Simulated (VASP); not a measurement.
# HfZrSe4 (P4/mmm) in VASP: notebook

HfZrSe4 is run at these levels: PBE; tasks: single point, relaxation of cell and atoms.

All numbers are computed with VASP 6.6.1; they aren't measurements. Logs are shortened: lines on timing, memory, paths and dates and some standing lists are left out, and cuts for length are marked.

**1. The cell of the first run**

It takes space group P4/mmm (No. 123, tetragonal). Conventional cell: a = 4.652 Å, b = 4.652 Å, c = 6.586 Å, α = 90.00°, β = 90.00°, γ = 90.00°. Zr (site symmetry 4/mmm) has 8 Se at 2.86 Å within 3.8 Å. Hf (site symmetry 4/mmm) has 8 Se at 2.84 Å within 3.7 Å. Se (site symmetry 2mm) has 2 Hf at 2.84 Å and 2 Zr at 2.86 Å and 6 Se at 3.27 to 3.32 Å within 3.7 Å.

The cell was generated, and may not be a known phase.

**2. Single point, PBE**

Contents of INCAR:

```
SYSTEM = HfZrSe4
ALGO = Normal ; EDIFF = 1E-7
ENCUT = 520 ; GGA = PE
ISIF = 2 ; ISMEAR = 0
LASPH = .TRUE. ; LCHARG = .FALSE.
LREAL = .FALSE. ; LWAVE = .FALSE.
NBANDS = 32 ; NELM = 80
PREC = Accurate ; SIGMA = 0.1
```

Contents of KPOINTS:

```
k-points
0
G
  8 8 6
  0 0 0
```

Contents of POSCAR:

```
HfZrSe4
1.0
    4.6524314663      0.0000000000      0.0000000000
    0.0000000000      4.6524314663      0.0000000000
    0.0000000000      0.0000000000      6.5860010166
Zr Hf Se
1 1 4
Direct
    0.5000000000      0.5000000000      0.5000000000
    0.0000000000      0.0000000000      0.0000000000
    0.5000000000      0.0000000000      0.7519997837
    0.0000000000      0.5000000000      0.2480002163
    0.5000000000      0.0000000000      0.2480002163
    0.0000000000      0.5000000000      0.7519997837
```

Potentials or basis: VASP PAW PBE potentials, release 64 (Zr_sv, Hf_pv, Se).

Launch:

```sh
cat potpaw_PBE.64/Zr_sv/POTCAR potpaw_PBE.64/Hf_pv/POTCAR potpaw_PBE.64/Se/POTCAR > POTCAR
mpirun -np 1 vasp_std > vasp.out
```

OUTCAR:

```text
SYSTEM = HfZrSe4
   EDIFF = 1E-7
   ENCUT = 520
   GGA = PE
   ISIF = 2
   ISMEAR = 0
   LASPH = .TRUE.
   LREAL = .FALSE.
   NELM = 80
   PREC = Accurate

 ion  position               nearest neighbor table
   1  0.500  0.500  0.500-   3 2.86   4 2.86   5 2.86   6 2.86   3 2.86   5 2.86   4 2.86   6 2.86

   2  0.000  0.000  0.000-   3 2.84   4 2.84   5 2.84   6 2.84   4 2.84   6 2.84   3 2.84   5 2.84

   3  0.500  0.000  0.752-   2 2.84   2 2.84   1 2.86   1 2.86
   4  0.000  0.500  0.248-   2 2.84   2 2.84   1 2.86   1 2.86
   5  0.500  0.000  0.248-   2 2.84   2 2.84   1 2.86   1 2.86
   6  0.000  0.500  0.752-   2 2.84   2 2.84   1 2.86   1 2.86

  LATTYP: Found a simple tetragonal cell.
 ALAT       =     4.6524314663
 C/A-ratio  =     1.4156040910

  Lattice vectors:

 A1 = (   4.6524314663,   0.0000000000,   0.0000000000)
 A2 = (   0.0000000000,   4.6524314663,   0.0000000000)
 A3 = (   0.0000000000,   0.0000000000,   6.5860010166)

Analysis of symmetry for initial positions (statically):
=====================================================================
 Subroutine PRICEL returns:
 Original cell was already a primitive cell.

 Routine SETGRP: Setting up the symmetry group for a
 simple tetragonal supercell.

 Subroutine GETGRP returns: Found 16 space group operations
 (whereof 16 operations were pure point group operations)
 out of a pool of 16 trial point group operations.

The static configuration has the point symmetry D_4h.

Analysis of symmetry for dynamics (positions and initial velocities):
=====================================================================
 Subroutine PRICEL returns:
 Original cell was already a primitive cell.

 Routine SETGRP: Setting up the symmetry group for a
 simple tetragonal supercell.

 Subroutine GETGRP returns: Found 16 space group operations
 (whereof 16 operations were pure point group operations)
 out of a pool of 16 trial point group operations.

The dynamic configuration has the point symmetry D_4h.

 Subroutine INISYM returns: Found 16 space group operations
 (whereof 16 operations are pure point group operations),
 and found     1 'primitive' translations

----------------------------------------------------------------------------------------

                                     Primitive cell

  volume of cell :     142.5548

  direct lattice vectors                    reciprocal lattice vectors
     4.652431466  0.000000000  0.000000000     0.214941371  0.000000000  0.000000000
     0.000000000  4.652431466  0.000000000     0.000000000  0.214941371  0.000000000
     0.000000000  0.000000000  6.586001017     0.000000000  0.000000000  0.151837207

  length of vectors
     4.652431466  4.652431466  6.586001017     0.214941371  0.214941371  0.151837207

  position of ions in fractional coordinates (direct lattice)
     0.500000000  0.500000000  0.500000000
     0.000000000  0.000000000  0.000000000
     0.500000000  0.000000000  0.751999784
     0.000000000  0.500000000  0.248000216
     0.500000000  0.000000000  0.248000216
     0.000000000  0.500000000  0.751999784

  ion indices of the primitive-cell ions
   primitive index   ion index
                 1           1
                 2           2
                 3           3
                 4           4
                 5           5
                 6           6

----------------------------------------------------------------------------------------

 KPOINTS: k-points

Automatic generation of k-mesh.
 Grid dimensions read from file:
 generate k-points for:    8    8    6

 Generating k-lattice:

  Cartesian coordinates                     Fractional coordinates (reciprocal lattice)
     0.026867671  0.000000000  0.000000000     0.125000000  0.000000000  0.000000000
     0.000000000  0.026867671  0.000000000     0.000000000  0.125000000  0.000000000
     0.000000000  0.000000000  0.025306201     0.000000000  0.000000000  0.166666667

  Length of vectors
     0.026867671  0.026867671  0.025306201

  Shift w.r.t. Gamma in fractional coordinates (k-lattice)
     0.000000000  0.000000000  0.000000000

 Subroutine IBZKPT returns following result:
 ===========================================

 Found     60 irreducible k-points:

 Following reciprocal coordinates:
            Coordinates               Weight
  0.000000  0.000000  0.000000      1.000000
  0.125000  0.000000  0.000000      4.000000
  0.250000  0.000000  0.000000      4.000000
  0.375000  0.000000  0.000000      4.000000
  0.500000  0.000000  0.000000      2.000000
  0.125000  0.125000  0.000000      4.000000
[... 16 lines left out ...]
  0.375000  0.125000  0.166667     16.000000
  0.500000  0.125000  0.166667      8.000000
 [... further k-points ...]
   k-points           NKPTS =     60   k-points in BZ     NKDIM =     60   number of bands    NBANDS=     32
   number of dos      NEDOS =    301   number of ions     NIONS =      6
   total plane-waves  NPLWV =  64800
   dimension x,y,z NGX =    36 NGY =   36 NGZ =   50
   dimension x,y,z NGXF=    72 NGYF=   72 NGZF=  100
   ions per type =               1   1   4
   NGX,Y,Z   is equivalent  to a cutoff of  12.86, 12.86, 12.62 a.u.
   NGXF,Y,Z  is equivalent  to a cutoff of  25.73, 25.73, 25.24 a.u.
 SYSTEM =  HfZrSe4
   PREC   = accura    normal or accurate (medium, high low for compatibility)
   ISTART =      0    job   : 0-new  1-cont  2-samecut
   ICHARG =      2    charge: 1-file 2-atom 10-const
   ISPIN  =      1    spin polarized calculation?
   LNONCOLLINEAR =      F non collinear calculations
   LSORBIT =      F    spin-orbit coupling
   LASPH  =      T    aspherical Exc in radial PAW
   ENCUT  =  520.0 eV  38.22 Ry    6.18 a.u.   8.65  8.65 12.25*2*pi/ulx,y,z
   NELM   =     80;   NELMIN=  2; NELMDL= -5     # of ELM steps
   EDIFF  = 0.1E-06   stopping-criterion for ELM
   LREAL  =      F    real-space projection
   EDIFFG = 0.1E-05   stopping-criterion for IOM
   NSW    =      0    number of steps for IOM
   IBRION =     -1    ionic relax: 0-MD 1-quasi-New 2-CG
   NFREE  =      0    steps in history (QN), initial steepest desc. (CG)
   ISIF   =      2    stress and relaxation
   ISYM   =      2    0-nonsym 1-usesym 2-fastsym
   POTIM  = 0.5000    time-step for ionic-motion
   TEBEG  =    0.0;   TEEND  =   0.0 temperature during run
   PSTRESS=    0.0 pullay stress
   NELECT =      46.0000    total number of electrons
   NUPDOWN=      -1.0000    fix difference up-down
   EMIN   =  10.00;   EMAX   =-10.00  energy-range for DOS
   EFERMI =   0.00;   METHOD = LEGACY
   ISMEAR =     0;   SIGMA  =   0.10  broadening in eV -4-tet -1-fermi 0-gaus
   EFERMI_NEDOS =   21; number of points for ismear=-14 and -15
   IALGO  =     38    algorithm
   IMIX   =      4    mixing-type and parameters
     AMIX     =   0.40;   BMIX     =  1.00
     AMIX_MAG =   1.60;   BMIX_MAG =  1.00
  volume/ion in A,a.u.               =      23.76       160.33
  Fermi-wavevector in a.u.,A,eV,Ry     =   1.122880  2.121936 17.155049  1.260861
  Thomas-Fermi vector in A             =   2.259543
   LORBIT       =      0    0 simple, 1 ext, 2 COOP (PROOUT), +10 PAW based schemes
   GGA     = PE    functional components
   LHFCALC =     F    Hartree Fock is set to
   AEXX    =    0.0000 exact exchange contribution
   IVDW    =     0    specifies the selected vdW correction
   LEPSILON=     F    determine dielectric tensor
   LRPA    =     F    only Hartree local field effects (RPA)
 non-spin polarized calculation
 Gauss-broadening in eV      SIGMA  =   0.10
  energy-cutoff  :      520.00
  volume of cell :      142.55
 maximum number of plane-waves:      3872
 NGX is ok and might be reduce to    36

 number of electron      46.0000006 magnetization

 Free energy of the ion-electron system (eV)
  ---------------------------------------------------
  ext. energy  EPLUGINS =         0.00000000
  ---------------------------------------------------
  free energy    TOTEN  =       -38.37290030 eV

  energy without entropy =      -38.36611635  energy(sigma->0) =      -38.36950833

 E-fermi :   5.4231     XC(G=0):  -9.9012

 val. band max:        5.4067761257   @ k =   0.0000   0.0000   0.0000
 cond. band min:       5.4306737523   @ k =   0.1250   0.1250   0.0000
 fundamental gap:      0.0238976266
 Fermi energy:         5.4230998537

 k-point     1 :       0.0000    0.0000    0.0000
  band No.  band energies     occupation
      1     -45.0155      2.00000
      2     -26.9375      2.00000
      3     -26.9309      2.00000
      4     -26.9309      2.00000
      5     -23.0034      2.00000
      6     -22.9819      2.00000
[... 24 lines left out ...]
     31       8.7013      0.00000
     32       9.7132      0.00000

 k-point     2 :       0.1250    0.0000    0.0000
  band No.  band energies     occupation
      1     -45.0155      2.00000
      2     -26.9373      2.00000
      3     -26.9324      2.00000
      4     -26.9308      2.00000
      5     -23.0028      2.00000
      6     -22.9847      2.00000
[... 24 lines left out ...]
     31       8.7493      0.00000
     32       8.9435      0.00000

 k-point     3 :       0.2500    0.0000    0.0000
  band No.  band energies     occupation
      1     -45.0154      2.00000
      2     -26.9367      2.00000
      3     -26.9360      2.00000
      4     -26.9307      2.00000
      5     -23.0015      2.00000
      6     -22.9916      2.00000
[... 24 lines left out ...]
     31       8.4729      0.00000
     32       8.6604      0.00000

 k-point     4 :       0.3750    0.0000    0.0000
  band No.  band energies     occupation
      1     -45.0152      2.00000
      2     -26.9395      2.00000
      3     -26.9360      2.00000
      4     -26.9305      2.00000
      5     -23.0002      2.00000
      6     -22.9984      2.00000
[... 24 lines left out ...]
     31       8.4006      0.00000
     32       8.7335      0.00000

 k-point     5 :       0.5000    0.0000    0.0000
  band No.  band energies     occupation
      1     -45.0152      2.00000
      2     -26.9410      2.00000
      3     -26.9358      2.00000
      4     -26.9305      2.00000
      5     -23.0012      2.00000
      6     -22.9997      2.00000
[... 584 lines left out ...]
     31       8.4500      0.00000
     32       8.8830      0.00000

 k-point    22 :       0.2500    0.1250    0.1667
  band No.  band energies     occupation
      1     -45.0153      2.00000
      2     -26.9364      2.00000
      3     -26.9359      2.00000
      4     -26.9322      2.00000
      5     -23.0010      2.00000
      6     -22.9914      2.00000
[... 24 lines left out ...]
     31       8.5351      0.00000
     32       8.8892      0.00000

 k-point    23 :       0.3750    0.1250    0.1667
  band No.  band energies     occupation
      1     -45.0152      2.00000
      2     -26.9395      2.00000
      3     -26.9358      2.00000
      4     -26.9320      2.00000
      5     -22.9997      2.00000
      6     -22.9982      2.00000
[... 24 lines left out ...]
     31       8.6864      0.00000
     32       8.8638      0.00000

 k-point    24 :       0.5000    0.1250    0.1667
  band No.  band energies     occupation
      1     -45.0151      2.00000
      2     -26.9409      2.00000
      3     -26.9356      2.00000
      4     -26.9320      2.00000
      5     -23.0010      2.00000
      6     -22.9992      2.00000
[... 24 lines left out ...]
     31       8.7003      0.00000
     32       8.8415      0.00000

 [... further k-points ...]

------------------------ aborting loop because EDIFF is reached ----------------------------------------

  FORCE on cell =-STRESS in cart. coord.  units (eV):
  Direction    XX          YY          ZZ          XY          YZ          ZX
  --------------------------------------------------------------------------------------
  -------------------------------------------------------------------------------------
  Total       -0.1475411     -0.1475411     -0.1322213      0.0000000      0.0000000      0.0000000
  in kB       -1.6582192     -1.6582192     -1.4860391      0.0000000      0.0000000      0.0000000
  external PRESSURE =      -1.6008258 kB  Pullay stress =       0.0000000 kB

 VOLUME and BASIS-vectors are now :
 -----------------------------------------------------------------------------
  energy-cutoff  :      520.00
  volume of cell :      142.55
      direct lattice vectors                 reciprocal lattice vectors
     4.652431466  0.000000000  0.000000000     0.214941371  0.000000000  0.000000000
     0.000000000  4.652431466  0.000000000     0.000000000  0.214941371  0.000000000
     0.000000000  0.000000000  6.586001017     0.000000000  0.000000000  0.151837207

 POSITION                                       TOTAL-FORCE (eV/Angst)
 -----------------------------------------------------------------------------------
      2.32622      2.32622      3.29300        -0.000000      0.000000      0.000000
      0.00000      0.00000      0.00000        -0.000000      0.000000      0.000000
      2.32622      0.00000      4.95267         0.000000     -0.000000      0.031041
      0.00000      2.32622      1.63333        -0.000000     -0.000000     -0.031041
      2.32622      0.00000      1.63333        -0.000000      0.000000     -0.031041
      0.00000      2.32622      4.95267        -0.000000     -0.000000      0.031041
 -----------------------------------------------------------------------------------
    total drift:                                0.000000      0.000000      0.000000

  FREE ENERGIE OF THE ION-ELECTRON SYSTEM (eV)
  ---------------------------------------------------
  free  energy   TOTEN  =       -38.3729003006 eV

  energy  without entropy=      -38.3661163530  energy(sigma->0) =      -38.36950833
```

It took 3.5 min on 1 thread of Intel Xeon Platinum 8488C (Sapphire Rapids), shared host; peak memory 0.42 GiB.

What came out:

- Free energy: -38.3729 eV
- Pressure: -0.2 GPa
- Largest force: 0.031 eV/Å
- Band gap on the k mesh: zero (bands 23 and 24 overlap by 0.47 eV)

Forces in eV/Å, atoms in the order of the input:
```
Zr   0.000  0.000  0.000
Hf   0.000  0.000  0.000
Se   0.000  0.000  0.031
Se   0.000  0.000 -0.031
Se   0.000  0.000 -0.031
Se   0.000  0.000  0.031
```

Caveat: spin-orbit coupling is left out, which moves the levels of the heavy elements.

**3. Relaxation of cell and atoms, PBE**

This run uses another cell than the first one, of 20.64 Å³/atom.

Contents of INCAR:

```
  PREC = Accurate
  ENCUT = 600
  EDIFF = 1E-6
  ISMEAR = 0
  SIGMA = 0.1
  LREAL = F
  LASPH = T
  NELM = 80
  ALGO = Normal
  ISIF = 3
  LWAVE = F
  LCHARG = F
  GGA = PE
  IBRION = 2
  NSW = 90
  EDIFFG = -0.04
```

Contents of KPOINTS:

```
Automatic mesh
0
Gamma
  4 4 4
```

Contents of POSCAR:

```
HfZrSe4
1.0
    4.4060705700      0.0000000000      0.0000000000
    0.0000000000      4.4060705700      0.0000000000
    0.0000000000      0.0000000000      6.3785925700
Zr Hf Se
1 1 4
Direct
    0.5000000000      0.5000000000      0.5000000000
    0.0000000000      0.0000000000      0.0000000000
    0.5000000000      0.0000000000      0.7312811000
    0.0000000000      0.5000000000      0.2687189000
    0.5000000000      0.0000000000      0.2687189000
    0.0000000000      0.5000000000      0.7312811000
```

Potentials or basis: VASP PAW PBE potentials, release 64 (Zr_sv, Hf_pv, Se).

Launch:

```sh
cat potpaw_PBE.64/Zr_sv/POTCAR potpaw_PBE.64/Hf_pv/POTCAR potpaw_PBE.64/Se/POTCAR > POTCAR
mpirun -np 1 vasp_std > vasp.out
```

It took 6.9 min on 1 thread of Intel Xeon Platinum 8488C (Sapphire Rapids), shared host; peak memory 0.31 GiB.

The run converged. Its results:

| Quantity | Value |
| --- | --- |
| Free energy | -38.3934 eV |
| Relaxed volume | 23.61 Å³/atom |
| Relaxed cell | a = 4.631 Å, b = 4.631 Å, c = 6.607 Å, α = 90.00°, β = 90.00°, γ = 90.00° |
| Space group after relaxing (to 0.1 Å) | P4/mmm (No. 123) |
| Energy gained by relaxing | 219.3 meV/atom |
| Ionic steps | 10 |
| Pressure after relaxing | 0.0 GPa |
| Largest force after relaxing | 0.006 eV/Å |
| Band gap on the k mesh | zero (bands 23 and 24 overlap by 0.45 eV) |

Forces on the atoms (eV/Å):
```
Zr   0.000  0.000  0.000
Hf   0.000  0.000  0.000
Se   0.000  0.000 -0.006
Se   0.000  0.000  0.006
Se   0.000  0.000  0.006
Se   0.000  0.000 -0.006
```

Step by step:
```csv
step,energy change (eV),largest force (eV/Å),pressure (GPa),volume (Å³)
1,0.0000,1.9990,16.74,123.83
2,-0.3994,0.3211,-9.90,166.63
3,-1.1466,0.8723,-1.67,145.05
4,-1.1474,0.8917,-1.35,144.49
5,-1.2763,0.4593,-0.42,142.51
6,-1.3113,0.0183,0.65,140.68
7,-1.3118,0.0639,0.52,140.86
8,-1.3152,0.0131,-0.35,142.33
9,-1.3156,0.0037,-0.16,141.99
10,-1.3160,0.0060,0.03,141.69
```

Final structure:
```
CELL_PARAMETERS angstrom
4.63101 0.00000 0.00000
0.00000 4.63101 0.00000
0.00000 0.00000 6.60669
ATOMIC_POSITIONS crystal
Zr 0.50000 0.50000 0.50000
Hf 0.00000 0.00000 0.00000
Se 0.50000 0.00000 0.75240
Se 0.00000 0.50000 0.24760
Se 0.50000 0.00000 0.24760
Se 0.00000 0.50000 0.75240
```

Levels at points of the mesh, in eV from the Fermi level:
| k point | band 20 | band 21 | band 22 | band 23 | band 24 | band 25 | band 26 | band 27 |
| --- | --- | --- | --- | --- | --- | --- | --- | --- |
| (0.00, 0.00, 0.00) | -1.02 | -0.88 | -0.88 | -0.47 | -0.09 | -0.08 | 0.28 | 0.86 |
| (0.50, 0.00, 0.00) | -2.63 | -2.55 | -1.42 | -1.31 | 0.19 | 0.46 | 0.85 | 1.27 |
| (0.50, 0.50, 0.00) | -1.96 | -1.94 | -0.67 | -0.11 | 0.37 | 0.38 | 0.73 | 0.93 |
| (0.00, 0.00, 0.50) | -1.28 | -1.28 | -1.15 | -1.15 | 0.19 | 0.20 | 0.26 | 0.46 |
| (0.50, 0.00, 0.50) | -3.00 | -2.95 | -2.88 | -2.83 | 0.23 | 0.27 | 0.39 | 0.46 |
| (0.50, 0.50, 0.50) | -1.88 | -1.84 | 0.07 | 0.10 | 0.47 | 0.56 | 0.70 | 1.08 |

Caveat: spin-orbit coupling is left out, which moves the levels of the heavy elements.

(Continued in part 2 of 2.)

The gap in the log of VASP goes by the Fermi energy; the results here count the filled bands.